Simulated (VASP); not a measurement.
Write the native input for VASP 6.6.1 that does the following.

* Task: single point
* Functional: PBE
* Potentials or basis: VASP PAW PBE potentials, release 64 (Hf_pv, B, N)
* Cutoff: 600 eV
* k mesh: 7 × 7 × 7
* Occupations: gaussian, width 0.2 eV
* Spin: no spin polarisation
* Dipole correction: no
* Further INCAR settings: ALGO = Normal; EDIFF = 1e-06; NBANDS = 20

The structure of HfB3N lies in POSCAR:

```
HfB3N
1.0
   -1.4422886015      1.4422886015      5.1662371233
    1.4422886015     -1.4422886015      5.1662371233
    1.4422886015      1.4422886015     -5.1662371233
Hf B N
1 3 1
Direct
   -0.0099892048     -0.0099892048      0.0000000000
    0.7641156731      0.2641156731      0.5000000000
    0.2641156731      0.7641156731      0.5000000000
    0.3511606958      0.3511606958      0.0000000000
    0.6555971629      0.6555971629      0.0000000000
```

These files were run (other wordings do the same):

INCAR

```
PREC = Accurate
ENCUT = 600
EDIFF = 1E-6
ISMEAR = 0
SIGMA = 0.2
LREAL = F
LASPH = T
NELM = 120
ALGO = Normal
ISIF = 2
LWAVE = F
LCHARG = F
GGA = PE
NBANDS = 20
GGA_COMPAT = F
```

KPOINTS

```
regular mesh
0
Gamma
  7 7 7
```

Potentials or basis: VASP PAW PBE potentials, release 64 (Hf_pv, B, N).

Command:

```bash
$ cat potpaw_PBE.64/Hf_pv/POTCAR potpaw_PBE.64/B/POTCAR potpaw_PBE.64/N/POTCAR > POTCAR
$ mpirun -np 1 vasp_std > vasp.out
```

Results of the run:

```yaml
Pressure: -0.9 GPa
Largest_force: 0.044 eV/Å
Band_gap_on_the_k_mesh: zero (bands 12 and 13 overlap by 2.45 eV)
```

Caveat: spin-orbit coupling is left out, which moves the levels of the heavy elements.

Run time: 70 s on 1 thread of Intel Xeon 8481C, with other jobs on the host, peak memory 0.34 GiB.
